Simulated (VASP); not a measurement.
A run of VASP 6.6.1:

File INCAR:

```
  PREC = Accurate
  ENCUT = 500
  EDIFF = 1E-6
  ISMEAR = 0
  SIGMA = 0.2
  LREAL = False
  LASPH = True
  NELM = 120
  ALGO = Normal
  ISIF = 2
  LWAVE = False
  LCHARG = True
  GGA = PE
  LELF = True
  LVHAR = True
  NBANDS = 71
  GGA_COMPAT = False
```

File KPOINTS:

```
regular mesh
0
Gamma
  4 4 4
```

The input POSCAR:

```
Si4Ge2Ru
1.0
    3.5501427166     -4.0950274849      0.0000000000
    3.5501427166      4.0950274849      0.0000000000
    0.0000000000      0.0000000000      7.7430072382
Si Ge Ru
8 4 2
Direct
    0.1805255235      0.8194744765      0.4778536485
    0.1805255235      0.8194744765      0.0221463515
    0.8194744765      0.1805255235      0.5221463515
    0.8194744765      0.1805255235      0.9778536485
    0.7071620355      0.7071620355      0.5000000000
    0.7071620355      0.7071620355      0.0000000000
    0.2928379645      0.2928379645      0.5000000000
    0.2928379645      0.2928379645      0.0000000000
    0.4720799040      0.9214779527      0.7500000000
    0.0785220473      0.5279200960      0.7500000000
    0.9214779527      0.4720799040      0.2500000000
    0.5279200960      0.0785220473      0.2500000000
    0.3951801964      0.6048198036      0.2500000000
    0.6048198036      0.3951801964      0.7500000000
```

Potentials or basis: VASP PAW PBE potentials, release 64 (Si, Ge_d, Ru_pv).

Launch:

```bash
$ cat potpaw_PBE.64/Si/POTCAR potpaw_PBE.64/Ge_d/POTCAR potpaw_PBE.64/Ru_pv/POTCAR > POTCAR
$ mpirun -np 1 vasp_std > vasp.out
```

Hardware: 1 thread of Oxide Virtual Turin-like Processor (shared host).

Task: How long does it take, and how much memory?

Result: Wall time 8.6 min on 1 thread of Oxide Virtual Turin-like Processor, with other jobs on the host, peak memory 0.4 GiB. Counts: scf iterations 14, k points 21.
